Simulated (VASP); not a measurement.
# CoPtO2 in VASP: notebook, part 2 of 2

VASP 6.6.1. Earlier steps stand in the parts before.

## (3) Single point, PBEsol

File INCAR:

```
SYSTEM = CoPtO2
ALGO = Normal
DIPOL = 0.5 0.5 0.490
EDIFF = 1E-6
ENCUT = 520
GGA = PS
IDIPOL = 3
ISIF = 2
ISMEAR = 0
LASPH = .True.
LCHARG = .False.
LDIPOL = .True.
LREAL = .False.
LWAVE = .False.
NBANDS = 41
NELM = 100
PREC = Accurate
SIGMA = 0.1
```

File KPOINTS:

```
k-points
0
Gamma
  12 12 1
  0 0 0
```

File POSCAR:

```
CoPtO2
1.0
    2.8101831228      0.0000000000      0.0000000000
   -1.4050915614      2.4336899736      0.0000000000
    0.0000000000      0.0000000000     24.8115356445
O Co Pt
4 2 2
Direct
    0.0000000000      0.0000000000      0.3034157119
    0.6666666667      0.3333333333      0.3792711176
    0.6666666667      0.3333333333      0.5394453273
    0.3333333333      0.6666666667      0.6176962792
    0.3333333333      0.6666666667      0.3389692976
    0.0000000000      0.0000000000      0.5789423418
    0.6666666667      0.3333333333      0.4591287832
    0.3333333333      0.6666666667      0.7006707234
```

Potentials or basis: VASP PAW PBE potentials, release 64 (O, Co, Pt).

The run is started by

```console
cat potpaw_PBE.64/O/POTCAR potpaw_PBE.64/Co/POTCAR potpaw_PBE.64/Pt/POTCAR > POTCAR
mpirun -np 1 vasp_std > vasp.out
```

OUTCAR:

```text
SYSTEM = CoPtO2
   EDIFF = 1E-6
   ENCUT = 520
   GGA = PS
   ISIF = 2
   ISMEAR = 0
   LASPH = .True.
   LREAL = .False.
   NELM = 100
   PREC = Accurate

 ion  position               nearest neighbor table
   1  0.000  0.000  0.303-   5 1.85   5 1.85   5 1.85
   2  0.667  0.333  0.379-   5 1.91   5 1.91   5 1.91   7 1.98
   3  0.667  0.333  0.539-   6 1.90   6 1.90   6 1.90   7 1.99
   4  0.333  0.667  0.618-   6 1.89   6 1.89   6 1.89   8 2.06
   5  0.333  0.667  0.339-   1 1.85   1 1.85   1 1.85   2 1.91   2 1.91   2 1.91
   6  0.000  0.000  0.579-   4 1.89   4 1.89   4 1.89   3 1.90   3 1.90   3 1.90
   7  0.667  0.333  0.459-   2 1.98   3 1.99
   8  0.333  0.667  0.701-   4 2.06

  LATTYP: Found a hexagonal cell.
 ALAT       =     2.8101831228
 C/A-ratio  =     8.8291526069

  Lattice vectors:

 A1 = (   2.8101831228,   0.0000000000,   0.0000000000)
 A2 = (  -1.4050915614,   2.4336899736,   0.0000000000)
 A3 = (   0.0000000000,   0.0000000000,  24.8115356445)

Analysis of symmetry for initial positions (statically):
=====================================================================
 Subroutine PRICEL returns:
 Original cell was already a primitive cell.

 Routine SETGRP: Setting up the symmetry group for a
 hexagonal supercell.

 Subroutine GETGRP returns: Found  6 space group operations
 (whereof  6 operations were pure point group operations)
 out of a pool of 24 trial point group operations.

The static configuration has the point symmetry C_3v.

Analysis of symmetry for dynamics (positions and initial velocities):
=====================================================================
 Subroutine PRICEL returns:
 Original cell was already a primitive cell.

 Routine SETGRP: Setting up the symmetry group for a
 hexagonal supercell.

 Subroutine GETGRP returns: Found  6 space group operations
 (whereof  6 operations were pure point group operations)
 out of a pool of 24 trial point group operations.

The dynamic configuration has the point symmetry C_3v.

 Subroutine INISYM returns: Found  6 space group operations
 (whereof  6 operations are pure point group operations),
 and found     1 'primitive' translations

----------------------------------------------------------------------------------------

                                     Primitive cell

  volume of cell :     169.6889

  direct lattice vectors                    reciprocal lattice vectors
     2.810183123  0.000000000  0.000000000     0.355848696  0.205449340  0.000000000
    -1.405091561  2.433689974  0.000000000     0.000000000  0.410898681  0.000000000
     0.000000000  0.000000000 24.811535645     0.000000000  0.000000000  0.040303833

  length of vectors
     2.810183123  2.810183123 24.811535645     0.410898681  0.410898681  0.040303833

  position of ions in fractional coordinates (direct lattice)
     0.000000000  0.000000000  0.303415712
     0.666666667  0.333333333  0.379271118
     0.666666667  0.333333333  0.539445327
     0.333333333  0.666666667  0.617696279
     0.333333333  0.666666667  0.338969298
     0.000000000  0.000000000  0.578942342
     0.666666667  0.333333333  0.459128783
     0.333333333  0.666666667  0.700670723

  ion indices of the primitive-cell ions
   primitive index   ion index
                 1           1
                 2           2
                 3           3
                 4           4
[... 57 lines left out ...]
   ions per type =               4   2   2
   NGX,Y,Z   is equivalent  to a cutoff of  14.20, 14.20, 12.86 a.u.
   NGXF,Y,Z  is equivalent  to a cutoff of  28.40, 28.40, 25.73 a.u.
 SYSTEM =  CoPtO2
   PREC   = accura    normal or accurate (medium, high low for compatibility)
   ISTART =      0    job   : 0-new  1-cont  2-samecut
   ICHARG =      2    charge: 1-file 2-atom 10-const
   ISPIN  =      1    spin polarized calculation?
   LNONCOLLINEAR =      F non collinear calculations
   LSORBIT =      F    spin-orbit coupling
   LASPH  =      T    aspherical Exc in radial PAW
   ENCUT  =  520.0 eV  38.22 Ry    6.18 a.u.   5.23  5.23 46.13*2*pi/ulx,y,z
   NELM   =    100;   NELMIN=  2; NELMDL= -5     # of ELM steps
   EDIFF  = 0.1E-05   stopping-criterion for ELM
   LREAL  =      F    real-space projection
   EDIFFG = 0.1E-04   stopping-criterion for IOM
   NSW    =      0    number of steps for IOM
   IBRION =     -1    ionic relax: 0-MD 1-quasi-New 2-CG
   NFREE  =      0    steps in history (QN), initial steepest desc. (CG)
   ISIF   =      2    stress and relaxation
   ISYM   =      2    0-nonsym 1-usesym 2-fastsym
   POTIM  = 0.5000    time-step for ionic-motion
   TEBEG  =    0.0;   TEEND  =   0.0 temperature during run
   PSTRESS=    0.0 pullay stress
   NELECT =      62.0000    total number of electrons
   NUPDOWN=      -1.0000    fix difference up-down
   EMIN   =  10.00;   EMAX   =-10.00  energy-range for DOS
   EFERMI =   0.00;   METHOD = LEGACY
   ISMEAR =     0;   SIGMA  =   0.10  broadening in eV -4-tet -1-fermi 0-gaus
   EFERMI_NEDOS =   21; number of points for ismear=-14 and -15
   IALGO  =     38    algorithm
   IMIX   =      4    mixing-type and parameters
     AMIX     =   0.40;   BMIX     =  1.00
     AMIX_MAG =   1.60;   BMIX_MAG =  1.00
  volume/ion in A,a.u.               =      21.21       143.14
  Fermi-wavevector in a.u.,A,eV,Ry     =   1.170364  2.211667 18.636600  1.369751
  Thomas-Fermi vector in A             =   2.306823
   LORBIT       =      0    0 simple, 1 ext, 2 COOP (PROOUT), +10 PAW based schemes
   GGA     = PS    functional components
   LHFCALC =     F    Hartree Fock is set to
   AEXX    =    0.0000 exact exchange contribution
   IVDW    =     0    specifies the selected vdW correction
   LEPSILON=     F    determine dielectric tensor
   LRPA    =     F    only Hartree local field effects (RPA)
 non-spin polarized calculation
 Gauss-broadening in eV      SIGMA  =   0.10
  energy-cutoff  :      520.00
  volume of cell :      169.69
 maximum number of plane-waves:      4612
 NGX is ok and might be reduce to    24
   NGX = 11   NGY = 11   NGZ = 93

 dipolmoment           0.000000      0.000000      0.602153 electrons x Angstroem

 number of electron      62.0000002 magnetization

 dipolmoment           0.000000      0.000000     -0.070058 electrons x Angstroem

 Free energy of the ion-electron system (eV)
  ---------------------------------------------------
  ext. energy  EPLUGINS =         0.00000000
  ---------------------------------------------------
  free energy    TOTEN  =       -55.67797123 eV

  energy without entropy =      -55.62731849  energy(sigma->0) =      -55.65264486

 E-fermi :   0.6562     XC(G=0):  -6.7779

 val. band max:        0.6551438809   @ k =   0.1667   0.0000   0.0000
 cond. band min:       0.6642768333   @ k =   0.0833   0.0833   0.0000
 fundamental gap:      0.0091329523
 Fermi energy:         0.6562457825

 k-point     1 :       0.0000    0.0000    0.0000
  band No.  band energies     occupation
      1     -20.7789      2.00000
      2     -20.0272      2.00000
      3     -19.0779      2.00000
      4     -17.7044      2.00000
      5      -8.4930      2.00000
      6      -7.0514      2.00000
[... 825 lines left out ...]
     40       8.4334      0.00000
     41       8.4390      0.00000

------------------------ aborting loop because EDIFF is reached ----------------------------------------

 vacuum level on the upper side and lower side of the slab       (xc-potential included)        -0.920         0.895

  FORCE on cell =-STRESS in cart. coord.  units (eV):
  Direction    XX          YY          ZZ          XY          YZ          ZX
  --------------------------------------------------------------------------------------
  -------------------------------------------------------------------------------------
  Total       -3.3020643     -3.3020643      0.1081533      0.0000000      0.0000000      0.0000000
  in kB      -31.1775934    -31.1775934      1.0211668      0.0000000      0.0000000      0.0000000
  external PRESSURE =     -20.4446733 kB  Pullay stress =       0.0000000 kB

 VOLUME and BASIS-vectors are now :
 -----------------------------------------------------------------------------
  energy-cutoff  :      520.00
  volume of cell :      169.69
      direct lattice vectors                 reciprocal lattice vectors
     2.810183123  0.000000000  0.000000000     0.355848696  0.205449340  0.000000000
    -1.405091561  2.433689974  0.000000000     0.000000000  0.410898681  0.000000000
     0.000000000  0.000000000 24.811535645     0.000000000  0.000000000  0.040303833

 POSITION                                       TOTAL-FORCE (eV/Angst)
 -----------------------------------------------------------------------------------
      0.00000      0.00000      7.52821        -0.000000      0.000000     -0.042999
      1.40509      0.81123      9.41030        -0.000000      0.000000     -0.026744
      1.40509      0.81123     13.38447         0.000000     -0.000000      0.000805
     -0.00000      1.62246     15.32599         0.000000      0.000000      0.020054
     -0.00000      1.62246      8.41035        -0.000000      0.000000      0.021712
      0.00000      0.00000     14.36445         0.000000     -0.000000      0.002029
      1.40509      0.81123     11.39169        -0.000000      0.000000      0.012549
     -0.00000      1.62246     17.38472        -0.000000      0.000000      0.012595
 -----------------------------------------------------------------------------------
    total drift:                               -0.000000     -0.000000     -0.002921

  FREE ENERGIE OF THE ION-ELECTRON SYSTEM (eV)
  ---------------------------------------------------
  free  energy   TOTEN  =       -55.6779712324 eV

  energy  without entropy=      -55.6273184931  energy(sigma->0) =      -55.65264486

 vacuum level on the upper side and lower side of the slab         6.076         7.935
```

Run time: 3.6 min. Hardware: 1 thread of Intel Xeon 6975P-C (Granite Rapids), shared host; peak memory 0.39 GiB.

Results:

```yaml
Free_energy: -55.6780 eV
Largest_force: 0.043 eV/Å
Band_gap_on_the_k_mesh: zero (band 31 reaches 1.17 eV, above the bottom of band 32 at 0.24 eV)
```

Forces in eV/Å, atoms in the order of the input:
```
O    0.000  0.000 -0.043
O    0.000  0.000 -0.027
O    0.000  0.000  0.001
O    0.000  0.000  0.020
Co   0.000  0.000  0.022
Co   0.000  0.000  0.002
Pt   0.000  0.000  0.013
Pt   0.000  0.000  0.013
```

Caveat: the PAW data sets were made with another functional, which shifts forces and pressure a little; spin-orbit coupling is left out, which moves the levels of the heavy elements; the run has no spin polarisation; semilocal functionals often make such compounds metallic where correlation or magnetic order opens a gap, which also shifts bond lengths. Spin polarisation is off, so any magnetic state and its effect on volume and gap are missing.

## (4) Single point, PBEsol

This run uses another cell than the first one, of 22.92 Å³/atom, 1.081 times its volume.

File INCAR:

```
SYSTEM = CoPtO2
  PREC = Accurate
  ENCUT = 520
  EDIFF = 1E-6
  ISMEAR = 0
  SIGMA = 0.1
  LREAL = .FALSE.
  LASPH = .TRUE.
  NELM = 60
  ALGO = Normal
  ISIF = 2
  LWAVE = .FALSE.
  LCHARG = .FALSE.
  LDIPOL = .TRUE.
  IDIPOL = 3
  DIPOL = 0.5 0.5 0.491
  GGA = PS
  NBANDS = 41
```

File KPOINTS:

```
regular mesh
0
G
  12 12 1
  0 0 0
```

File POSCAR:

```
CoPtO2
1.0
    2.8101831225      0.0000000000      0.0000000000
   -1.4050915613      2.4336899734      0.0000000000
    0.0000000000      0.0000000000     26.8115356451
O Co Pt
4 2 2
Direct
    0.0000000000      0.0000000000      0.3170277194
    0.6666666667      0.3333333333      0.3888793212
    0.6666666667      0.3333333333      0.5374449078
    0.3333333333      0.6666666667      0.6098703080
    0.3333333333      0.6666666667      0.3529535203
    0.0000000000      0.0000000000      0.5740146958
    0.6666666667      0.3333333333      0.4629597737
    0.3333333333      0.6666666667      0.6866425140
```

The run is started by

```console
cat potpaw_PBE.64/O/POTCAR potpaw_PBE.64/Co/POTCAR potpaw_PBE.64/Pt/POTCAR > POTCAR
mpirun -np 1 vasp_std > vasp.out
```

Wall time 14 min (1 thread of AMD EPYC 7R43 (Zen 3), shared host); peak memory 0.36 GiB.

The run converged. Its results:

| Property | Result |
| --- | --- |
| Free energy | -55.6217 eV |
| Largest force | 1.589 eV/Å |
| Band gap on the k mesh | zero (band 31 reaches 0.49 eV, above the bottom of band 32 at -0.43 eV) |

Forces in eV/Å, atoms in the order of the input:
```
O    0.000  0.000  1.249
O    0.000  0.000  0.297
O    0.000  0.000 -0.007
O    0.000  0.000  0.025
Co   0.000  0.000 -1.589
Co   0.000  0.000  0.001
Pt   0.000  0.000  0.020
Pt   0.000  0.000  0.004
```

Levels at points of the mesh, in eV from the Fermi level:
| k point | band 29 | band 30 | band 31 | band 32 | band 33 | band 34 |
| --- | --- | --- | --- | --- | --- | --- |
| (0.00, 0.00, 0.00) | -1.03 | -0.61 | -0.61 | -0.41 | -0.03 | 1.74 |
| (0.50, 0.00, 0.00) | -0.13 | -0.04 | 0.51 | 0.78 | 1.55 | 1.61 |

Caveat: the PAW data sets were made with another functional, which shifts forces and pressure a little; spin-orbit coupling is left out, which moves the levels of the heavy elements; the run has no spin polarisation; semilocal functionals often make such compounds metallic where correlation or magnetic order opens a gap, which also shifts bond lengths.
